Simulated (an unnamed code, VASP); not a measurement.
LiNbO3: VASP beside the unnamed code

```xyz
10
Lattice="2.6060 1.5046 4.7853 -2.6060 1.5046 4.7853 0.0000 -3.0091 4.7853" Properties=species:S:1:pos:R:3 pbc="T T T"
Li    0.0000    0.0000    5.1177
Li    0.0000    0.0000    9.2383
Nb    0.0000    0.0000    2.0666
Nb    0.0000    0.0000   12.2894
O    -1.0251    1.6316    8.2941
O    -0.9005   -1.7036    8.2941
O     1.9256    0.0719    8.2941
O     1.0251   -1.6316    6.0618
O     0.9005    1.7036    6.0618
O    -1.9256   -0.0719    6.0618
```

Alike in both runs: functional PBE; k mesh 7 × 7 × 7; occupations fermi-dirac, width 0.02 eV; no spin polarisation.

The unnamed code relaxed the structure, and its values are those at the end. VASP's run is a single point on that final structure, the one shown.

|  | VASP | unnamed code |
| --- | --- | --- |
| version | VASP 6.6.1 | unnamed code |
| potentials or method | VASP PAW PBE potentials, release 64 (Li_sv, Nb_sv, O) | plane-wave PAW, scalar-relativistic |
| plane-wave cutoff (eV) | 520 | 420 |
| valence electrons in the cell | 68 | 68 |

|  | VASP | unnamed code | unnamed code less VASP |
| --- | --- | --- | --- |
| gap on the k mesh at the Fermi level (eV) | 3.98 | 3.99 | +0.014 |
| rms of the force components (eV/Å) | 0.004 | 0.007 | +0.0024 |

The functional is the same, so the differences come from potentials, cutoffs and numerics. The unnamed code's warnings: stress scf threshold loose.

Noted on VASP's run: the cutoff is under 1.25 times that of the potentials, so the pressure is a little rough.

Time and hardware:

|  | VASP | unnamed code |
| --- | --- | --- |
| wall time | not given | 17 s |
| run on | 1 core | 4 threads |
| processor | Intel Xeon 8259CL | Intel Xeon Platinum 8488C (Sapphire Rapids) |
| launch command | `mpirun -np 1 vasp_std > vasp.out` | `dft run input.yaml --threads 4 --pin off --max-ram 8192MiB --backend cpu --events-out ev --progress --plain --runs-dir out` |

Each time is that of a single run on a shared host, so it is rough. The unnamed code's time covers its whole relaxation, of 6 steps. The unnamed code was a development build. These times show the scale of the cost.
